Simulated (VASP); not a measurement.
NaTlTe2: single point with PBE

The system is NaTlTe2.

```
CELL_PARAMETERS angstrom
4.63459 0.00000 0.00000
0.00000 4.63459 0.00000
0.00000 0.00000 7.42294
ATOMIC_POSITIONS crystal
Na 0.00000 0.00000 0.00000
Te 0.00000 0.50000 0.26857
Te 0.50000 0.00000 0.73143
Tl 0.50000 0.50000 0.50000
```

- Program: VASP 6.6.1
- Task: single point
- Functional: PBE
- Potentials or basis: VASP PAW PBE potentials, release 64 (Na_pv, Te, Tl_d)
- Cutoff: 500 eV
- k mesh: 4 × 4 × 2
- Occupations: fermi-dirac, width 0.02 eV
- Spin: collinear spin, zero start
- Starting moments: [0.0, 0.0, 0.0, 0.0] μB
- Dipole correction: no
- Further INCAR settings: ALGO = Normal; EDIFF = 1e-06; NBANDS = 28

The pressure is 1.0 GPa, the largest force is 0.130 eV/Å and the band gap on the k mesh is 0.06 eV. The net moment is 0.00 μB per cell. The valence electrons inside the program's atomic spheres are Na 6.05; Te 3.40; Tl 11.21.

Forces in eV/Å, atoms in the order of the input:
```
Na   0.000  0.000  0.000
Te   0.000  0.000 -0.130
Te   0.000  0.000  0.130
Tl   0.000  0.000  0.000
```

Stress tensor (GPa, compression positive):
```
1.00 0.00 0.00
0.00 1.00 0.00
0.00 0.00 0.91
```

Levels at points of the mesh, in eV from the valence-band top:
Spin up:
```csv
k point,band 13,band 14,band 15,band 16,band 17,band 18,band 19,band 20
"(0.00, 0.00, 0.00)",-1.38,-0.46,0.00,0.00,0.06,2.58,3.95,4.90
"(0.50, 0.00, 0.00)",-1.72,-1.43,-0.97,-0.05,1.23,4.38,4.87,4.94
"(0.50, 0.50, 0.00)",-1.71,-1.62,-1.62,-0.92,1.20,2.99,2.99,4.74
"(0.00, 0.00, 0.50)",-1.30,-1.30,-0.16,-0.16,1.11,2.63,4.50,5.16
"(0.50, 0.00, 0.50)",-1.20,-0.96,-0.72,-0.04,0.48,3.66,4.49,4.62
"(0.50, 0.50, 0.50)",-1.71,-1.71,-1.36,-1.36,1.97,4.05,4.05,5.18
```
Spin down:
```csv
k point,band 14,band 15,band 16,band 17,band 18,band 19
"(0.00, 0.00, 0.00)",-0.46,0.00,0.00,0.06,2.58,3.95
"(0.50, 0.00, 0.00)",-1.43,-0.97,-0.05,1.23,4.38,4.87
"(0.50, 0.50, 0.00)",-1.62,-1.62,-0.92,1.20,2.99,2.99
"(0.00, 0.00, 0.50)",-1.30,-0.16,-0.16,1.11,2.63,4.50
"(0.50, 0.00, 0.50)",-0.96,-0.72,-0.04,0.48,3.66,4.49
"(0.50, 0.50, 0.50)",-1.71,-1.36,-1.36,1.97,4.05,4.05
```

Wall time 3.6 min on 1 thread of Intel Xeon 8481C (shared host), peak memory 0.34 GiB.

Caveat: the k points lie up to 0.42 Å⁻¹ apart; spin-orbit coupling is left out, which moves the levels of the heavy elements. A k mesh can miss the band edges.
